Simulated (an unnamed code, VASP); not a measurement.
**Al2Te3H in VASP and in the unnamed code**

```xyz
6
Lattice="6.4575 0.0000 0.0000 -3.2287 5.5923 0.0000 0.0000 0.0000 3.7857" Properties=species:S:1:pos:R:3 pbc="T T T"
Al    3.2287    1.8641    1.8929
Al    0.0000    3.7282    1.8929
Te   -1.6144    2.7962    0.0000
Te    1.6144    2.7962    0.0000
Te    3.2287    0.0000    0.0000
H     0.0000    0.0000    1.8929
```

Change from the starting cell: species swapped into the DyB2Rh3 type (P6/mmm, No. 191).

Alike in both runs: task single point; functional PBE; k mesh 3 × 3 × 4; occupations gaussian, width 0.1 eV; no spin polarisation.

|  | VASP | unnamed code |
| --- | --- | --- |
| version | VASP 6.6.1 | unnamed code |
| potentials or method | VASP PAW PBE potentials, release 64 (Al, Te, H) | scalar-relativistic, plane waves, PAW |
| plane-wave cutoff (eV) | 520 | 420 |
| valence electrons in the cell | 25 | 55 |

```tsv
	VASP	unnamed code	unnamed code less VASP
gap on the k mesh at the Fermi level (eV)	none	none	-
pressure (GPa)	15.1	15.0	-0.12
traceless stress, the component that is largest in VASP (GPa)	1.18	1.15	-0.030
```

A gap of «none» marks a metal or a gap that the smearing closes. With one functional, cell and mesh, what is left measures potentials, basis and numerics. VASP's potentials hold 25 valence electrons a cell and the unnamed code's 55, so a difference there can come from the potentials and not from the codes.

The k mesh is coarse, so the values compare programs but aren't converged. Neither program's run includes spin-orbit coupling.

Cost of the runs:

|  | VASP | unnamed code |
| --- | --- | --- |
| wall time | not given | 2.5 s |
| run on | 1 core | 1 thread |
| processor | Intel Xeon 6975P-C (Granite Rapids) | Arm Neoverse V2 |
| launch command | `mpirun -np 1 vasp_std > vasp.out` | `dft run input.yaml --threads 1 --pin off --max-ram 2048MiB --backend cpu --events-out ev --progress --plain --runs-dir out` |

Each time is that of a single run on a host shared with other jobs, which can slow it. A time includes anything else that the run computed. The unnamed code was a development build. These times show the scale of the cost.
